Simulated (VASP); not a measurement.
A run of VASP 6.6.1:

Contents of INCAR:

```
SYSTEM = ZnCd2Se2S
PREC = Accurate
ENCUT = 520
EDIFF = 1E-6
ISMEAR = 0
SIGMA = 0.1
LREAL = .FALSE.
LASPH = .TRUE.
NELM = 60
ALGO = Normal
ISIF = 2
LWAVE = .FALSE.
LCHARG = .FALSE.
GGA = PE
NBANDS = 66
```

KPOINTS

```
regular mesh
0
G
  4 2 4
  0 0 0
```

Contents of POSCAR:

```
ZnCd2Se2S
1.0
   -4.2008603283      0.0000000000      0.0000000000
    0.0000000000      7.2761035242      0.0000000000
    2.1004301642     -1.2126839207    -10.3644683000
Zn Cd Se S
2 4 4 2
Direct
    0.6033220000      0.8677740000      0.2066440000
    0.1033220000      0.3677740000      0.2066440000
    0.7728440000      0.5909480000      0.5456880000
    0.2728440000      0.0909480000      0.5456880000
    0.9373750000      0.9791250000      0.8747500000
    0.4373750000      0.4791250000      0.8747500000
    0.7230910000      0.9076970000      0.4461820000
    0.2230910000      0.4076970000      0.4461820000
    0.5667590000      0.5222530000      0.1335180000
    0.0667590000      0.0222530000      0.1335180000
    0.8961320000      0.6320440000      0.7922640000
    0.3961320000      0.1320440000      0.7922640000
```

Potentials or basis: VASP PAW PBE potentials, release 64 (Zn, Cd, Se, S).

Run with:

```bash
$ cat potpaw_PBE.64/Zn/POTCAR potpaw_PBE.64/Cd/POTCAR potpaw_PBE.64/Se/POTCAR potpaw_PBE.64/S/POTCAR > POTCAR
$ mpirun -np 1 vasp_std > vasp.out
```

Hardware: 1 thread of AMD EPYC 9R45 96-Core Processor (Zen 5) (shared host).

Q: How long does it take, and how much memory?

A: Run time: 3.1 min on 1 thread of AMD EPYC 9R45 96-Core Processor (Zen 5), with other jobs on the host, peak memory 0.48 GiB. Counts: scf iterations 15, k points 14.
